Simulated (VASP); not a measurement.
# Ta3Si3N in VASP: a series of runs, part 2 of 2

VASP 6.6.1. Earlier steps stand in the parts before.

**3. Single point, PBE**

This run uses another cell than the first one, of 17.64 Å³/atom.

Contents of INCAR:

```
PREC = Accurate
ENCUT = 600
EDIFF = 1E-6
ISMEAR = 0
SIGMA = 0.15
LREAL = F
LASPH = T
NELM = 120
ALGO = Normal
ISIF = 2
LWAVE = F
LCHARG = F
GGA = PE
NBANDS = 34
GGA_COMPAT = F
```

Contents of KPOINTS:

```
regular mesh
0
Gamma
  3 3 3
```

Contents of POSCAR:

```
Ta3Si3N
1.0
    5.2452873908     -0.0000000028      0.0000000000
   -2.6226436930      4.5425521320      0.0000000000
    0.0000000000      0.0000000000      5.1813213741
Ta Si N
3 3 1
Direct
    0.5000000000      0.0000000000      0.0610432160
    0.0000000000      0.5000000000      0.0610432160
    0.5000000000      0.5000000000      0.0610432160
    0.5000000000      0.0000000000      0.5611581777
    0.0000000000      0.5000000000      0.5611581777
    0.5000000000      0.5000000000      0.5611581777
    0.0000000000      0.0000000000      0.0620062688
```

Potentials or basis: VASP PAW PBE potentials, release 64 (Ta_pv, Si, N).

The run is started by

```sh
> cat potpaw_PBE.64/Ta_pv/POTCAR potpaw_PBE.64/Si/POTCAR potpaw_PBE.64/N/POTCAR > POTCAR
> mpirun -np 1 vasp_std > vasp.out
```

It took 33 s on 1 thread of Intel Xeon 8481C, shared host; peak memory 0.26 GiB.

The run converged. Its results:

* Free energy: -54.2364 eV
* Pressure: 0.2 GPa
* Largest force: 0.021 eV/Å
* Band gap on the k mesh: zero (bands 25 and 26 overlap by 1.68 eV)

Forces in eV/Å, atoms in the order of the input:
```
Ta   0.000  0.000  0.008
Ta   0.000  0.000  0.008
Ta   0.000  0.000  0.008
Si   0.000  0.000 -0.001
Si   0.000  0.000 -0.001
Si   0.000  0.000 -0.001
N    0.000  0.000 -0.021
```

Stress tensor (GPa, compression positive):
```
-0.08  0.00  0.00
 0.00 -0.08  0.00
 0.00  0.00  0.69
```

Levels at points of the mesh, in eV from the Fermi level:
```
           k point  band 23  band 24  band 25  band 26  band 27  band 28
(0.00, 0.00, 0.00)    -1.17    -1.05    -1.05    -0.52     0.61     1.19
```

Caveat: the k points lie up to 0.46 Å⁻¹ apart, too coarse for converged energies and pressures of a metal; spin-orbit coupling is left out, which moves the levels of the heavy elements.

**4. Single point, PBE**

This run uses another cell than the first one, of 17.46 Å³/atom.

Contents of INCAR:

```
PREC = Accurate ; ENCUT = 600
EDIFF = 1E-6 ; ISMEAR = 0
SIGMA = 0.15 ; LREAL = False
LASPH = True ; NELM = 120
ALGO = Normal ; ISIF = 2
LWAVE = False ; LCHARG = False
GGA = PE ; NBANDS = 34
GGA_COMPAT = False
```

Contents of KPOINTS:

```
Automatic mesh
0
Gamma
  3 3 2
```

Contents of POSCAR:

```
Ta3Si3N
1.0
    5.2332091290      0.0000000000      0.0000000000
   -2.6166045645      4.5320920491      0.0000000000
    0.0000000000      0.0000000000      5.1529883542
Ta Si N
3 3 1
Direct
    0.5000000000      0.0000000000      0.0000000000
    0.0000000000      0.5000000000      0.0000000000
    0.5000000000      0.5000000000      0.0000000000
    0.5000000000      0.0000000000      0.5000000000
    0.0000000000      0.5000000000      0.5000000000
    0.5000000000      0.5000000000      0.5000000000
    0.0000000000      0.0000000000      0.0000000000
```

Potentials or basis: VASP PAW PBE potentials, release 64 (Ta_pv, Si, N).

The run is started by

```sh
> cat potpaw_PBE.64/Ta_pv/POTCAR potpaw_PBE.64/Si/POTCAR potpaw_PBE.64/N/POTCAR > POTCAR
> mpirun -np 1 vasp_std > vasp.out
```

OUTCAR:

```text
PREC = Accurate
   ENCUT = 600
   EDIFF = 1E-6
   ISMEAR = 0
   LREAL = False
   LASPH = True
   NELM = 120
   ISIF = 2
   GGA = PE

 ion  position               nearest neighbor table
   1  0.500  0.000  0.000-   4 2.58   4 2.58   7 2.62   7 2.62   2 2.62   3 2.62   3 2.62   2 2.62

   2  0.000  0.500  0.000-   5 2.58   5 2.58   3 2.62   3 2.62   1 2.62   7 2.62   7 2.62   1 2.62

   3  0.500  0.500  0.000-   6 2.58   6 2.58   2 2.62   2 2.62   1 2.62   1 2.62   7 2.62   7 2.62

   4  0.500  0.000  0.500-   1 2.58   1 2.58   6 2.62   5 2.62   6 2.62   5 2.62
   5  0.000  0.500  0.500-   2 2.58   2 2.58   6 2.62   6 2.62   4 2.62   4 2.62
[... 414 lines left out ...]
  Total        0.0158977      0.0158977     -0.3925759      0.0000000     -0.0000000      0.0000000
  in kB        0.2084106      0.2084106     -5.1464563      0.0000000     -0.0000000      0.0000000
  external PRESSURE =      -1.5765450 kB  Pullay stress =       0.0000000 kB

 VOLUME and BASIS-vectors are now :
 -----------------------------------------------------------------------------
  energy-cutoff  :      600.00
  volume of cell :      122.22
      direct lattice vectors                 reciprocal lattice vectors
     5.233209129  0.000000000  0.000000000     0.191087338  0.110324326  0.000000000
    -2.616604564  4.532092049  0.000000000     0.000000000  0.220648652  0.000000000
     0.000000000  0.000000000  5.152988354     0.000000000  0.000000000  0.194062150

 POSITION                                       TOTAL-FORCE (eV/Angst)
 -----------------------------------------------------------------------------------
      2.61660      0.00000      0.00000         0.000000      0.000000      0.000000
     -1.30830      2.26605      0.00000        -0.000000      0.000000      0.000000
      1.30830      2.26605      0.00000        -0.000000      0.000000      0.000000
      2.61660      0.00000      2.57649        -0.000000      0.000000      0.000000
     -1.30830      2.26605      2.57649        -0.000000      0.000000      0.000000
      1.30830      2.26605      2.57649        -0.000000      0.000000      0.000000
      0.00000      0.00000      0.00000        -0.000000      0.000000      0.000000
 -----------------------------------------------------------------------------------
    total drift:                               -0.000000      0.000000     -0.000000

  FREE ENERGIE OF THE ION-ELECTRON SYSTEM (eV)
  ---------------------------------------------------
  free  energy   TOTEN  =       -54.4268181404 eV

  energy  without entropy=      -54.3787592612  energy(sigma->0) =      -54.40278870
```

Run time: 35 s. Hardware: 1 thread of Intel Xeon 8481C, shared host; peak memory 0.26 GiB.

Results:

```
Free energy            : -54.4268 eV
Pressure               : -0.2 GPa
Band gap on the k mesh : zero (bands 25 and 26 overlap by 1.45 eV)
```

Caveat: the k points lie up to 0.61 Å⁻¹ apart, too coarse for converged energies and pressures of a metal; spin-orbit coupling is left out, which moves the levels of the heavy elements.

**5. The runs side by side**

```tsv
cell	k mesh	gap on the mesh (eV)	pressure (GPa)	largest force (eV/Å)
a = 5.153, b = 5.153, c = 8.158 Å, angles 90.0, 90.0, 120.0°, 7 atoms, atomic positions A	3 × 3 × 2	none	0.7	0.04
a = 5.245, b = 5.245, c = 5.181 Å, angles 90.0, 90.0, 120.0°, 7 atoms, atomic positions B	3 × 3 × 3	none	0.2	0.02
a = 5.233, b = 5.233, c = 5.153 Å, angles 90.0, 90.0, 120.0°, 7 atoms, atomic positions C	3 × 3 × 2	none	-0.2	-
```

Alike in all rows: task single point; level PBE; potentials or basis VASP PAW PBE potentials, release 64 (Ta_pv, Si, N); no spin polarisation; cutoff (eV) 600; smearing gaussian 0.15 eV.

Caveats: all runs use coarse meshes; spin-orbit coupling is left out, which moves the levels of the heavy elements.

Total energies depend on the potentials used, so only differences within one code and one set of settings carry meaning.
